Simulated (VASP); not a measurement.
# Zr (P6_3/mmc) in VASP: a series of runs

Zr is run at these levels: PBEsol; tasks: single point.

Program: VASP 6.6.1. These are calculated values, not measurements. Logs are shortened: lines on timing, memory, paths and dates and some standing lists are left out, and cuts for length are marked.

### 1 The cell of the first run

The structure is hexagonal, space group P6_3/mmc (No. 194). The conventional cell has a = 3.277 Å, b = 3.277 Å, c = 4.995 Å, α = 90.00°, β = 90.00°, γ = 120.00°. Zr (site symmetry -6m2) has 12 Zr at 3.13 to 3.28 Å within 4.1 Å.

### 2 Single point, PBEsol

INCAR

```
PREC = Accurate
ENCUT = 500
EDIFF = 1E-6
ISMEAR = 0
SIGMA = 0.1
LREAL = False
LASPH = True
NELM = 120
ALGO = Normal
ISIF = 2
LWAVE = False
LCHARG = False
GGA = PS
NBANDS = 19
GGA_COMPAT = False
```

KPOINTS

```
regular mesh
0
Gamma
  12 12 7
```

POSCAR

```
Zr
1.0
    3.2769193512      0.0000000000      0.0000000000
   -1.6384596756      2.8378954043      0.0000000000
    0.0000000000      0.0000000000      4.9947691956
Zr
2
Direct
    0.3333333333      0.6666666667      0.2500000000
    0.6666666667      0.3333333333      0.7500000000
```

Potentials or basis: VASP PAW PBE potentials, release 64 (Zr_sv).

Command:

```
$ cat potpaw_PBE.64/Zr_sv/POTCAR > POTCAR
$ mpirun -np 1 vasp_std > vasp.out
```

OUTCAR:

```text
PREC = Accurate
   ENCUT = 500
   EDIFF = 1E-6
   ISMEAR = 0
   LREAL = False
   LASPH = True
   NELM = 120
   ISIF = 2
   GGA = PS

 ion  position               nearest neighbor table
   1  0.333  0.667  0.250-   2 3.13   2 3.13   2 3.13   2 3.13   2 3.13   2 3.13
   2  0.667  0.333  0.750-   1 3.13   1 3.13   1 3.13   1 3.13   1 3.13   1 3.13

  LATTYP: Found a hexagonal cell.
 ALAT       =     3.2769193512
 C/A-ratio  =     1.5242270744

  Lattice vectors:

 A1 = (   3.2769193512,   0.0000000000,   0.0000000000)
 A2 = (  -1.6384596756,   2.8378954043,   0.0000000000)
 A3 = (   0.0000000000,   0.0000000000,   4.9947691956)

Analysis of symmetry for initial positions (statically):
=====================================================================
 Subroutine PRICEL returns:
 Original cell was already a primitive cell.

 Routine SETGRP: Setting up the symmetry group for a
 hexagonal supercell.

 Subroutine GETGRP returns: Found 24 space group operations
 (whereof 12 operations were pure point group operations)
 out of a pool of 24 trial point group operations.

The static configuration has the point symmetry D_3d.
 The point group associated with its full space group is D_6h.

Analysis of symmetry for dynamics (positions and initial velocities):
=====================================================================
 Subroutine PRICEL returns:
 Original cell was already a primitive cell.

 Routine SETGRP: Setting up the symmetry group for a
 hexagonal supercell.

 Subroutine GETGRP returns: Found 24 space group operations
 (whereof 12 operations were pure point group operations)
 out of a pool of 24 trial point group operations.

The dynamic configuration has the point symmetry D_3d.
 The point group associated with its full space group is D_6h.

 Subroutine INISYM returns: Found 24 space group operations
 (whereof 12 operations are pure point group operations),
 and found     1 'primitive' translations

----------------------------------------------------------------------------------------

                                     Primitive cell

  volume of cell :      46.4491

  direct lattice vectors                    reciprocal lattice vectors
     3.276919351  0.000000000  0.000000000     0.305164666  0.176186902  0.000000000
    -1.638459676  2.837895404  0.000000000     0.000000000  0.352373804  0.000000000
     0.000000000  0.000000000  4.994769196     0.000000000  0.000000000  0.200209451

  length of vectors
     3.276919351  3.276919351  4.994769196     0.352373804  0.352373804  0.200209451

  position of ions in fractional coordinates (direct lattice)
     0.333333333  0.666666667  0.250000000
     0.666666667  0.333333333  0.750000000

  ion indices of the primitive-cell ions
   primitive index   ion index
                 1           1
                 2           2

----------------------------------------------------------------------------------------

 KPOINTS: regular mesh

Automatic generation of k-mesh.
 Grid dimensions read from file:
 generate k-points for:   12   12    7

 Generating k-lattice:

  Cartesian coordinates                     Fractional coordinates (reciprocal lattice)
     0.025430389  0.014682242  0.000000000     0.083333333  0.000000000  0.000000000
     0.000000000  0.029364484  0.000000000     0.000000000  0.083333333  0.000000000
     0.000000000  0.000000000  0.028601350     0.000000000  0.000000000  0.142857143

  Length of vectors
     0.029364484  0.029364484  0.028601350

  Shift w.r.t. Gamma in fractional coordinates (k-lattice)
     0.000000000  0.000000000  0.000000000

 Subroutine IBZKPT returns following result:
 ===========================================

 Found     76 irreducible k-points:

 Following reciprocal coordinates:
            Coordinates               Weight
  0.000000  0.000000  0.000000      1.000000
  0.083333  0.000000  0.000000      6.000000
  0.166667  0.000000  0.000000      6.000000
  0.250000  0.000000  0.000000      6.000000
  0.333333  0.000000  0.000000      6.000000
  0.416667  0.000000  0.000000      6.000000
[... 16 lines left out ...]
  0.250000  0.000000  0.142857     12.000000
  0.333333  0.000000  0.142857     12.000000
 [... further k-points ...]
   k-points           NKPTS =     76   k-points in BZ     NKDIM =     76   number of bands    NBANDS=     19
   number of dos      NEDOS =    301   number of ions     NIONS =      2
   total plane-waves  NPLWV =  20736
   dimension x,y,z NGX =    24 NGY =   24 NGZ =   36
   dimension x,y,z NGXF=    48 NGYF=   48 NGZF=   72
   ions per type =               2
   NGX,Y,Z   is equivalent  to a cutoff of  12.18, 12.18, 11.98 a.u.
   NGXF,Y,Z  is equivalent  to a cutoff of  24.35, 24.35, 23.96 a.u.
 SYSTEM =  unknown system
   PREC   = accura    normal or accurate (medium, high low for compatibility)
   ISTART =      0    job   : 0-new  1-cont  2-samecut
   ICHARG =      2    charge: 1-file 2-atom 10-const
   ISPIN  =      1    spin polarized calculation?
   LNONCOLLINEAR =      F non collinear calculations
   LSORBIT =      F    spin-orbit coupling
   LASPH  =      T    aspherical Exc in radial PAW
   ENCUT  =  500.0 eV  36.75 Ry    6.06 a.u.   5.97  5.97  9.11*2*pi/ulx,y,z
   NELM   =    120;   NELMIN=  2; NELMDL= -5     # of ELM steps
   EDIFF  = 0.1E-05   stopping-criterion for ELM
   LREAL  =      F    real-space projection
   EDIFFG = 0.1E-04   stopping-criterion for IOM
   NSW    =      0    number of steps for IOM
   IBRION =     -1    ionic relax: 0-MD 1-quasi-New 2-CG
   NFREE  =      0    steps in history (QN), initial steepest desc. (CG)
   ISIF   =      2    stress and relaxation
   ISYM   =      2    0-nonsym 1-usesym 2-fastsym
   POTIM  = 0.5000    time-step for ionic-motion
   TEBEG  =    0.0;   TEEND  =   0.0 temperature during run
   PSTRESS=    0.0 pullay stress
   NELECT =      24.0000    total number of electrons
   NUPDOWN=      -1.0000    fix difference up-down
   EMIN   =  10.00;   EMAX   =-10.00  energy-range for DOS
   EFERMI =   0.00;   METHOD = LEGACY
   ISMEAR =     0;   SIGMA  =   0.10  broadening in eV -4-tet -1-fermi 0-gaus
   EFERMI_NEDOS =   21; number of points for ismear=-14 and -15
   IALGO  =     38    algorithm
   IMIX   =      4    mixing-type and parameters
     AMIX     =   0.40;   BMIX     =  1.00
     AMIX_MAG =   1.60;   BMIX_MAG =  1.00
  volume/ion in A,a.u.               =      23.22       156.73
  Fermi-wavevector in a.u.,A,eV,Ry     =   1.313669  2.482475 23.479942  1.725727
  Thomas-Fermi vector in A             =   2.443976
   LORBIT       =      0    0 simple, 1 ext, 2 COOP (PROOUT), +10 PAW based schemes
   GGA     = PS    functional components
   LHFCALC =     F    Hartree Fock is set to
   AEXX    =    0.0000 exact exchange contribution
   IVDW    =     0    specifies the selected vdW correction
   LEPSILON=     F    determine dielectric tensor
   LRPA    =     F    only Hartree local field effects (RPA)
 non-spin polarized calculation
 Gauss-broadening in eV      SIGMA  =   0.10
  energy-cutoff  :      500.00
  volume of cell :       46.45
 maximum number of plane-waves:      1200
 NGX is ok and might be reduce to    24

 number of electron      24.0000001 magnetization

 Free energy of the ion-electron system (eV)
  ---------------------------------------------------
  ext. energy  EPLUGINS =         0.00000000
  ---------------------------------------------------
  free energy    TOTEN  =       -18.13001797 eV

  energy without entropy =      -18.11897454  energy(sigma->0) =      -18.12449626

 E-fermi :   8.9110     XC(G=0): -11.2122

 val. band max:        8.8996469049   @ k =   0.0833   0.0833   0.1429
 cond. band min:       8.9196806210   @ k =   0.0833   0.0000   0.2857
 fundamental gap:      0.0200337160
 Fermi energy:         8.9109569796

 k-point     1 :       0.0000    0.0000    0.0000
  band No.  band energies     occupation
      1     -39.8591      2.00000
      2     -39.6741      2.00000
      3     -18.4636      2.00000
      4     -17.5776      2.00000
      5     -17.5776      2.00000
      6     -17.3978      2.00000
[... 11 lines left out ...]
     18      10.7111      0.00000
     19      13.2896      0.00000

 k-point     2 :       0.0833    0.0000    0.0000
  band No.  band energies     occupation
      1     -39.8516      2.00000
      2     -39.6721      2.00000
      3     -18.4419      2.00000
      4     -17.6189      2.00000
      5     -17.5927      2.00000
      6     -17.4414      2.00000
[... 11 lines left out ...]
     18      10.6260      0.00000
     19      13.4282      0.00000

 k-point     3 :       0.1667    0.0000    0.0000
  band No.  band energies     occupation
      1     -39.8305      2.00000
      2     -39.6672      2.00000
      3     -18.3796      2.00000
      4     -17.7320      2.00000
      5     -17.6321      2.00000
      6     -17.5574      2.00000
[... 11 lines left out ...]
     18      11.0916      0.00000
     19      13.7266      0.00000

 k-point     4 :       0.2500    0.0000    0.0000
  band No.  band energies     occupation
      1     -39.8001      2.00000
      2     -39.6619      2.00000
      3     -18.2847      2.00000
      4     -17.8868      2.00000
      5     -17.7087      2.00000
      6     -17.6832      2.00000
[... 11 lines left out ...]
     18      11.8130      0.00000
     19      14.0190      0.00000

 k-point     5 :       0.3333    0.0000    0.0000
  band No.  band energies     occupation
      1     -39.7665      2.00000
      2     -39.6597      2.00000
      3     -18.1715      2.00000
      4     -18.0417      2.00000
      5     -17.8527      2.00000
      6     -17.7319      2.00000
[... 11 lines left out ...]
     18      12.6907      0.00000
     19      14.2301      0.00000

 k-point     6 :       0.4167    0.0000    0.0000
  band No.  band energies     occupation
      1     -39.7378      2.00000
      2     -39.6620      2.00000
      3     -18.1547      2.00000
      4     -18.0642      2.00000
      5     -17.9542      2.00000
      6     -17.7665      2.00000
[... 11 lines left out ...]
     18      13.7535      0.00000
     19      14.3488      0.00000

 k-point     7 :       0.5000    0.0000    0.0000
  band No.  band energies     occupation
      1     -39.7254      2.00000
      2     -39.6647      2.00000
      3     -18.1959      2.00000
      4     -18.0130      2.00000
      5     -17.9907      2.00000
      6     -17.7789      2.00000
[... 11 lines left out ...]
     18      14.3863      0.00000
     19      15.0365      0.00000

 k-point     8 :       0.0833    0.0833    0.0000
  band No.  band energies     occupation
      1     -39.8373      2.00000
      2     -39.6686      2.00000
      3     -18.3999      2.00000
      4     -17.6871      2.00000
      5     -17.6357      2.00000
      6     -17.5085      2.00000
[... 256 lines left out ...]
 k-point    20 :       0.0000    0.0000    0.1429
  band No.  band energies     occupation
      1     -39.8501      2.00000
      2     -39.6834      2.00000
      3     -18.4123      2.00000
      4     -17.5688      2.00000
      5     -17.5688      2.00000
      6     -17.4112      2.00000
[... 11 lines left out ...]
     18      11.0457      0.00000
     19      13.3843      0.00000

 k-point    21 :       0.0833    0.0000    0.1429
  band No.  band energies     occupation
      1     -39.8429      2.00000
      2     -39.6812      2.00000
      3     -18.3938      2.00000
      4     -17.6084      2.00000
      5     -17.5834      2.00000
      6     -17.4790      2.00000
[... 11 lines left out ...]
     18      11.0790      0.00000
     19      13.4966      0.00000

 k-point    22 :       0.1667    0.0000    0.1429
  band No.  band energies     occupation
      1     -39.8226      2.00000
      2     -39.6754      2.00000
      3     -18.3421      2.00000
      4     -17.7161      2.00000
      5     -17.6215      2.00000
      6     -17.6030      2.00000
[... 11 lines left out ...]
     18      11.3497      0.00000
     19      13.7331      0.00000

 k-point    23 :       0.2500    0.0000    0.1429
  band No.  band energies     occupation
      1     -39.7933      2.00000
      2     -39.6689      2.00000
      3     -18.2708      2.00000
      4     -17.8584      2.00000
      5     -17.7535      2.00000
      6     -17.6712      2.00000
[... 11 lines left out ...]
     18      11.8502      0.00000
     19      13.9534      0.00000

 k-point    24 :       0.3333    0.0000    0.1429
  band No.  band energies     occupation
      1     -39.7612      2.00000
      2     -39.6650      2.00000
      3     -18.2176      2.00000
      4     -17.9747      2.00000
      5     -17.8874      2.00000
      6     -17.7186      2.00000
[... 11 lines left out ...]
     18      12.6040      0.00000
     19      14.1008      0.00000

 [... further k-points ...]
[... 5 lines left out ...]
  --------------------------------------------------------------------------------------
  -------------------------------------------------------------------------------------
  Total       -1.1992536     -1.1992536      0.0163646      0.0000000     -0.0000000      0.0000000
  in kB      -41.3660510    -41.3660510      0.5644665      0.0000000     -0.0000000      0.0000000
  external PRESSURE =     -27.3892118 kB  Pullay stress =       0.0000000 kB

 VOLUME and BASIS-vectors are now :
 -----------------------------------------------------------------------------
  energy-cutoff  :      500.00
  volume of cell :       46.45
      direct lattice vectors                 reciprocal lattice vectors
     3.276919351  0.000000000  0.000000000     0.305164666  0.176186902  0.000000000
    -1.638459676  2.837895404  0.000000000     0.000000000  0.352373804  0.000000000
     0.000000000  0.000000000  4.994769196     0.000000000  0.000000000  0.200209451

 POSITION                                       TOTAL-FORCE (eV/Angst)
 -----------------------------------------------------------------------------------
     -0.00000      1.89193      1.24869         0.000000     -0.000000      0.000000
      1.63846      0.94597      3.74608        -0.000000      0.000000      0.000000
 -----------------------------------------------------------------------------------
    total drift:                               -0.000000      0.000000     -0.000000

  FREE ENERGIE OF THE ION-ELECTRON SYSTEM (eV)
  ---------------------------------------------------
  free  energy   TOTEN  =       -18.1300179670 eV

  energy  without entropy=      -18.1189745435  energy(sigma->0) =      -18.12449626
```

Wall time 30 s (1 thread of Intel Xeon 8481C, shared host); peak memory 0.18 GiB.

What came out:

- Free energy: -18.1300 eV
- Pressure: -2.7 GPa
- Band gap on the k mesh: zero (bands 12 and 13 overlap by 1.24 eV)

Caveat: the PAW data sets were made with another functional, which shifts forces and pressure a little.

### 3 Single point, PBEsol

This run uses another cell than the first one, of 22.98 Å³/atom.

INCAR

```
SYSTEM = Zr
  PREC = Accurate
  ENCUT = 500
  EDIFF = 1E-6
  ISMEAR = 0
  SIGMA = 0.1
  LREAL = .False.
  LASPH = .True.
  NELM = 120
  ALGO = Normal
  ISIF = 2
  LWAVE = .False.
  LCHARG = .False.
  GGA = PS
  NBANDS = 19
  GGA_COMPAT = .False.
```

KPOINTS

```
regular mesh
0
Gamma
  12 12 7
  0 0 0
```

Changes to POSCAR since step 2:

```diff
@@ -4,3 +4,3 @@
    -1.6384596756      2.8378954043      0.0000000000
-    0.0000000000      0.0000000000      4.9947691956
+    0.0000000000      0.0000000000      4.9429275676
 Zr
```

Potentials or basis: VASP PAW PBE potentials, release 64 (Zr_sv).

Command:

```
$ cat potpaw_PBE.64/Zr_sv/POTCAR > POTCAR
$ mpirun -np 1 vasp_std > vasp.out
```

Run time: 35 s. Hardware: 1 thread of Intel Xeon (Emerald Rapids), shared host; peak memory 0.18 GiB.

It converged, with:

```
Free energy            : -18.1271 eV
Pressure               : -1.7 GPa
Band gap on the k mesh : zero (bands 12 and 13 overlap by 1.23 eV)
```

Stress tensor (GPa, compression positive):
```
-3.47  0.00  0.00
 0.00 -3.47  0.00
 0.00  0.00  1.84
```

Levels at points of the mesh, in eV from the Fermi level:
| k point | band 9 | band 10 | band 11 | band 12 | band 13 | band 14 | band 15 | band 16 |
| --- | --- | --- | --- | --- | --- | --- | --- | --- |
| (0.00, 0.00, 0.00) | -5.71 | -3.10 | 0.73 | 0.73 | 1.45 | 1.56 | 1.56 | 1.67 |
| (0.50, 0.00, 0.00) | -2.68 | -2.58 | -2.12 | -0.38 | 0.16 | 1.07 | 1.74 | 4.62 |

Caveat: the stress differs along the axes, from -3 to 2 GPa; the PAW data sets were made with another functional, which shifts forces and pressure a little.

The gap in the log of VASP goes by the Fermi energy; the results here count the filled bands.